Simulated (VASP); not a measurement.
# Ba (Im-3m) in VASP: further runs

Ba is run at these levels: PBE; tasks: single point.

All numbers are computed with VASP 6.6.1; they aren't measurements. Logs are shortened: lines on timing, memory, paths and dates and some standing lists are left out, and cuts for length are marked.

**1. The cell of the first run**

Symmetry: Im-3m, No. 229, cubic system. The conventional cell has a = 5.178 Å, b = 5.178 Å, c = 5.178 Å, α = 90.00°, β = 90.00°, γ = 90.00°. Ba (site symmetry m-3m) has 14 Ba at 4.48 to 5.18 Å within 5.9 Å.

**2. Single point, PBE (Sr replaced by Ba, lengths x 1.062, strained)**

Input file INCAR:

```
SYSTEM = Ba
ALGO = Normal ; EDIFF = 1E-7
ENCUT = 520 ; GGA = PE
ISIF = 2 ; ISMEAR = 0
LASPH = .TRUE. ; LCHARG = .FALSE.
LREAL = .FALSE. ; LWAVE = .FALSE.
NBANDS = 11 ; NELM = 60
PREC = Accurate ; SIGMA = 0.1
```

Input file KPOINTS:

```
k-points
0
G
  12 12 12
  0 0 0
```

Input file POSCAR:

```
Ba
1.0
   -2.5889038846      2.5889038846      2.5889038846
    2.5889038846     -2.5889038846      2.5889038846
    2.5889038846      2.5889038846     -2.5889038846
Ba
1
Direct
    0.0000000000      0.0000000000      0.0000000000
```

Potentials or basis: VASP PAW PBE potentials, release 64 (Ba_sv).

Started as:

```sh
> cat potpaw_PBE.64/Ba_sv/POTCAR > POTCAR
> mpirun -np 1 vasp_std > vasp.out
```

OUTCAR:

```text
SYSTEM = Ba
   EDIFF = 1E-7
   ENCUT = 520
   GGA = PE
   ISIF = 2
   ISMEAR = 0
   LASPH = .TRUE.
   LREAL = .FALSE.
   NELM = 60
   PREC = Accurate

 ion  position               nearest neighbor table
   1  0.000  0.000  0.000-

  LATTYP: Found a body centered cubic cell.
 ALAT       =     5.1778077692

  Lattice vectors:

 A1 = (  -2.5889038846,   2.5889038846,   2.5889038846)
 A2 = (   2.5889038846,  -2.5889038846,   2.5889038846)
 A3 = (   2.5889038846,   2.5889038846,  -2.5889038846)

Analysis of symmetry for initial positions (statically):
=====================================================================
 Subroutine PRICEL returns:
 Original cell was already a primitive cell.

 Routine SETGRP: Setting up the symmetry group for a
 body centered cubic supercell.

 Subroutine GETGRP returns: Found 48 space group operations
 (whereof 48 operations were pure point group operations)
 out of a pool of 48 trial point group operations.

The static configuration has the point symmetry O_h .

Analysis of symmetry for dynamics (positions and initial velocities):
=====================================================================
 Subroutine PRICEL returns:
 Original cell was already a primitive cell.

 Routine SETGRP: Setting up the symmetry group for a
 body centered cubic supercell.

 Subroutine GETGRP returns: Found 48 space group operations
 (whereof 48 operations were pure point group operations)
 out of a pool of 48 trial point group operations.

The dynamic configuration has the point symmetry O_h .

 Subroutine INISYM returns: Found 48 space group operations
 (whereof 48 operations are pure point group operations),
 and found     1 'primitive' translations

----------------------------------------------------------------------------------------

                                     Primitive cell

  volume of cell :      69.4077

  direct lattice vectors                    reciprocal lattice vectors
    -2.588903885  2.588903885  2.588903885     0.000000000  0.193131929  0.193131929
     2.588903885 -2.588903885  2.588903885     0.193131929  0.000000000  0.193131929
     2.588903885  2.588903885 -2.588903885     0.193131929  0.193131929  0.000000000

  length of vectors
     4.484113064  4.484113064  4.484113064     0.273129793  0.273129793  0.273129793

  position of ions in fractional coordinates (direct lattice)
     0.000000000  0.000000000  0.000000000

  ion indices of the primitive-cell ions
   primitive index   ion index
                 1           1

----------------------------------------------------------------------------------------

 KPOINTS: k-points

Automatic generation of k-mesh.
 Grid dimensions read from file:
 generate k-points for:   12   12   12

 Generating k-lattice:

  Cartesian coordinates                     Fractional coordinates (reciprocal lattice)
     0.000000000  0.016094327  0.016094327     0.083333333  0.000000000  0.000000000
     0.016094327  0.000000000  0.016094327     0.000000000  0.083333333  0.000000000
     0.016094327  0.016094327  0.000000000     0.000000000  0.000000000  0.083333333

  Length of vectors
     0.022760816  0.022760816  0.022760816

  Shift w.r.t. Gamma in fractional coordinates (k-lattice)
     0.000000000  0.000000000  0.000000000

 Subroutine IBZKPT returns following result:
 ===========================================

 Found     72 irreducible k-points:

 Following reciprocal coordinates:
            Coordinates               Weight
  0.000000  0.000000  0.000000      1.000000
  0.083333  0.000000  0.000000     12.000000
  0.166667  0.000000  0.000000     12.000000
  0.250000  0.000000  0.000000     12.000000
  0.333333  0.000000  0.000000     12.000000
  0.416667  0.000000  0.000000     12.000000
[... 16 lines left out ...]
  0.333333  0.083333  0.083333     24.000000
  0.416667  0.083333  0.083333     12.000000
 [... further k-points ...]
   k-points           NKPTS =     72   k-points in BZ     NKDIM =     72   number of bands    NBANDS=     11
   number of dos      NEDOS =    301   number of ions     NIONS =      1
   total plane-waves  NPLWV =  46656
   dimension x,y,z NGX =    36 NGY =   36 NGZ =   36
   dimension x,y,z NGXF=    72 NGYF=   72 NGZF=   72
   ions per type =               1
   NGX,Y,Z   is equivalent  to a cutoff of  13.35, 13.35, 13.35 a.u.
   NGXF,Y,Z  is equivalent  to a cutoff of  26.69, 26.69, 26.69 a.u.
 SYSTEM =  Ba
   PREC   = accura    normal or accurate (medium, high low for compatibility)
   ISTART =      0    job   : 0-new  1-cont  2-samecut
   ICHARG =      2    charge: 1-file 2-atom 10-const
   ISPIN  =      1    spin polarized calculation?
   LNONCOLLINEAR =      F non collinear calculations
   LSORBIT =      F    spin-orbit coupling
   LASPH  =      T    aspherical Exc in radial PAW
   ENCUT  =  520.0 eV  38.22 Ry    6.18 a.u.   8.34  8.34  8.34*2*pi/ulx,y,z
   NELM   =     60;   NELMIN=  2; NELMDL= -5     # of ELM steps
   EDIFF  = 0.1E-06   stopping-criterion for ELM
   LREAL  =      F    real-space projection
   EDIFFG = 0.1E-05   stopping-criterion for IOM
   NSW    =      0    number of steps for IOM
   IBRION =     -1    ionic relax: 0-MD 1-quasi-New 2-CG
   NFREE  =      0    steps in history (QN), initial steepest desc. (CG)
   ISIF   =      2    stress and relaxation
   ISYM   =      2    0-nonsym 1-usesym 2-fastsym
   POTIM  = 0.5000    time-step for ionic-motion
   TEBEG  =    0.0;   TEEND  =   0.0 temperature during run
   PSTRESS=    0.0 pullay stress
   NELECT =      10.0000    total number of electrons
   NUPDOWN=      -1.0000    fix difference up-down
   EMIN   =  10.00;   EMAX   =-10.00  energy-range for DOS
   EFERMI =   0.00;   METHOD = LEGACY
   ISMEAR =     0;   SIGMA  =   0.10  broadening in eV -4-tet -1-fermi 0-gaus
   EFERMI_NEDOS =   21; number of points for ismear=-14 and -15
   IALGO  =     38    algorithm
   IMIX   =      4    mixing-type and parameters
     AMIX     =   0.40;   BMIX     =  1.00
     AMIX_MAG =   1.60;   BMIX_MAG =  1.00
  volume/ion in A,a.u.               =      69.41       468.39
  Fermi-wavevector in a.u.,A,eV,Ry     =   0.858234  1.621827 10.021577  0.736565
  Thomas-Fermi vector in A             =   1.975407
   LORBIT       =      0    0 simple, 1 ext, 2 COOP (PROOUT), +10 PAW based schemes
   GGA     = PE    functional components
   LHFCALC =     F    Hartree Fock is set to
   AEXX    =    0.0000 exact exchange contribution
   IVDW    =     0    specifies the selected vdW correction
   LEPSILON=     F    determine dielectric tensor
   LRPA    =     F    only Hartree local field effects (RPA)
 non-spin polarized calculation
 Gauss-broadening in eV      SIGMA  =   0.10
  energy-cutoff  :      520.00
  volume of cell :       69.41
 maximum number of plane-waves:      1898
 NGX is ok and might be reduce to    36

 number of electron      10.0000000 magnetization

 Free energy of the ion-electron system (eV)
  ---------------------------------------------------
  ext. energy  EPLUGINS =         0.00000000
  ---------------------------------------------------
  free energy    TOTEN  =        -1.89832901 eV

  energy without entropy =       -1.89233964  energy(sigma->0) =       -1.89533433

 E-fermi :   1.3368     XC(G=0):  -7.1077

 val. band max:        1.2823231798   @ k =  -0.4167  -0.4167   0.2500
 cond. band min:       1.3510143096   @ k =  -0.4167   0.5000   0.2500
 fundamental gap:      0.0686911298
 Fermi energy:         1.3368416102

 k-point     1 :       0.0000    0.0000    0.0000
  band No.  band energies     occupation
      1     -27.7200      2.00000
      2     -12.7142      2.00000
      3     -12.7142      2.00000
      4     -12.7142      2.00000
      5      -1.3543      2.00000
      6       3.0577      0.00000
      7       3.0577      0.00000
      8       3.0577      0.00000
      9       4.3354      0.00000
     10       4.3354      0.00000
     11       7.9946      0.00000

 k-point     2 :       0.0833    0.0000    0.0000
  band No.  band energies     occupation
      1     -27.7181      2.00000
      2     -12.7379      2.00000
      3     -12.7217      2.00000
      4     -12.7143      2.00000
      5      -1.2379      2.00000
      6       2.9632      0.00000
      7       3.0065      0.00000
      8       3.1755      0.00000
      9       4.1865      0.00000
     10       4.3296      0.00000
     11       8.1230      0.00000

 k-point     3 :       0.1667    0.0000    0.0000
  band No.  band energies     occupation
      1     -27.7130      2.00000
      2     -12.8015      2.00000
      3     -12.7420      2.00000
      4     -12.7146      2.00000
      5      -0.9082      2.00000
      6       2.7328      0.00000
      7       2.7815      0.00000
      8       3.5233      0.00000
      9       4.0380      0.00000
     10       4.3351      0.00000
     11       8.3605      0.00000

 k-point     4 :       0.2500    0.0000    0.0000
  band No.  band energies     occupation
      1     -27.7060      2.00000
      2     -12.8861      2.00000
      3     -12.7695      2.00000
      4     -12.7149      2.00000
      5      -0.4282      2.00000
      6       2.4339      0.00000
      7       2.4658      0.00000
      8       4.0828      0.00000
      9       4.1084      0.00000
     10       4.3942      0.00000
     11       8.1697      0.00000
[... 239 lines left out ...]
 k-point    22 :       0.2500    0.0833    0.0833
  band No.  band energies     occupation
      1     -27.6978      2.00000
      2     -12.9706      2.00000
      3     -12.7980      2.00000
      4     -12.7354      2.00000
      5       0.2857      2.00000
      6       2.0606      0.00000
      7       2.1040      0.00000
      8       4.3449      0.00000
      9       4.5990      0.00000
     10       5.1775      0.00000
     11       7.6660      0.00000

 k-point    23 :       0.3333    0.0833    0.0833
  band No.  band energies     occupation
      1     -27.6932      2.00000
      2     -13.0111      2.00000
      3     -12.8270      2.00000
      4     -12.7369      2.00000
      5       0.6460      2.00000
      6       1.9816      0.00000
      7       2.0894      0.00000
      8       4.4079      0.00000
      9       4.7531      0.00000
     10       5.8595      0.00000
     11       6.8141      0.00000

 k-point    24 :       0.4167    0.0833    0.0833
  band No.  band energies     occupation
      1     -27.6916      2.00000
      2     -13.0254      2.00000
      3     -12.8379      2.00000
      4     -12.7375      2.00000
      5       0.7477      2.00000
      6       1.9403      0.00000
      7       2.1954      0.00000
      8       4.3824      0.00000
      9       4.8245      0.00000
     10       6.3128      0.00000
     11       6.3767      0.00000

 [... further k-points ...]
[... 5 lines left out ...]
  --------------------------------------------------------------------------------------
  -------------------------------------------------------------------------------------
  Total       -0.2897260     -0.2897260     -0.2897260     -0.0000000      0.0000000     -0.0000000
  in kB       -6.6879079     -6.6879079     -6.6879079     -0.0000000      0.0000000     -0.0000000
  external PRESSURE =      -6.6879079 kB  Pullay stress =       0.0000000 kB

 VOLUME and BASIS-vectors are now :
 -----------------------------------------------------------------------------
  energy-cutoff  :      520.00
  volume of cell :       69.41
      direct lattice vectors                 reciprocal lattice vectors
    -2.588903885  2.588903885  2.588903885     0.000000000  0.193131929  0.193131929
     2.588903885 -2.588903885  2.588903885     0.193131929  0.000000000  0.193131929
     2.588903885  2.588903885 -2.588903885     0.193131929  0.193131929  0.000000000

 POSITION                                       TOTAL-FORCE (eV/Angst)
 -----------------------------------------------------------------------------------
      0.00000      0.00000      0.00000        -0.000000      0.000000     -0.000000
 -----------------------------------------------------------------------------------
    total drift:                               -0.000000      0.000000      0.000000

  FREE ENERGIE OF THE ION-ELECTRON SYSTEM (eV)
  ---------------------------------------------------
  free  energy   TOTEN  =        -1.8983290115 eV

  energy  without entropy=       -1.8923396447  energy(sigma->0) =       -1.89533433
```

Run time: 23 s. Hardware: 1 thread of Intel Xeon Platinum 8488C (Sapphire Rapids), shared host; peak memory 0.23 GiB.

What came out:

```
Free energy            : -1.8983 eV
Pressure               : -0.7 GPa
Band gap on the k mesh : zero (bands 5 and 6 overlap by 0.86 eV)
```

Levels at points of the mesh, in eV from the Fermi level:
```tsv
k point	band 3	band 4	band 5	band 6	band 7	band 8
(0.00, 0.00, 0.00)	-14.05	-14.05	-2.69	1.72	1.72	1.72
(0.50, 0.00, 0.00)	-14.16	-14.05	-0.83	0.70	0.99	2.93
(0.50, 0.50, 0.50)	-14.29	-14.29	-0.42	-0.42	3.91	3.91
```

Caveat: the cell differs from its parent crystal (Sr replaced by Ba, lengths x 1.062, strained); spin-orbit coupling is left out, which moves the levels of the heavy elements.

**3. Single point, PBE (Sr replaced by Ba, lengths x 1.062, strained)**

Input file INCAR:

```
SYSTEM = Ba
ALGO = Normal
EDIFF = 1E-6
ENCUT = 520
GGA = PE
ISIF = 2
ISMEAR = 0
LASPH = .True.
LCHARG = .False.
LREAL = .False.
LWAVE = .False.
NBANDS = 11
NELM = 100
PREC = Accurate
SIGMA = 0.1
```

Input file KPOINTS:

```
k-points
0
Gamma
  12 12 12
  0 0 0
```

Input file POSCAR:

```
Ba
1.0
   -2.6337984692      2.6337984692      2.6337984692
    2.6337984692     -2.6337984692      2.6337984692
    2.6337984692      2.6337984692     -2.6337984692
Ba
1
Direct
    0.0000000000      0.0000000000      0.0000000000
```

Potentials or basis: VASP PAW PBE potentials, release 64 (Ba_sv).

Started as:

```sh
> cat potpaw_PBE.64/Ba_sv/POTCAR > POTCAR
> mpirun -np 1 vasp_std > vasp.out
```

It took 23 s on 1 thread of Intel Xeon Platinum 8488C (Sapphire Rapids), shared host; peak memory 0.23 GiB.

It converged, with:

```yaml
Free_energy: -1.8792 eV
Pressure: -1.0 GPa
Band_gap_on_the_k_mesh: zero (bands 5 and 6 overlap by 0.77 eV)
```

Levels at points of the mesh, in eV from the Fermi level:
| k point | band 1 | band 2 | band 3 | band 4 | band 5 | band 6 | band 7 | band 8 | band 9 | band 10 |
| --- | --- | --- | --- | --- | --- | --- | --- | --- | --- | --- |
| (0.00, 0.00, 0.00) | -29.16 | -14.17 | -14.17 | -14.17 | -2.66 | 1.66 | 1.66 | 1.66 | 2.87 | 2.87 |
| (0.50, 0.00, 0.00) | -29.14 | -14.45 | -14.26 | -14.17 | -0.81 | 0.69 | 0.86 | 2.79 | 3.30 | 4.48 |
| (0.50, 0.50, 0.50) | -29.12 | -14.37 | -14.37 | -14.37 | -0.36 | -0.36 | 3.68 | 3.68 | 3.68 | 4.08 |

Caveat: the cell differs from its parent crystal (Sr replaced by Ba, lengths x 1.062, strained); spin-orbit coupling is left out, which moves the levels of the heavy elements.

The gap in the log of VASP goes by the Fermi energy; the results here count the filled bands.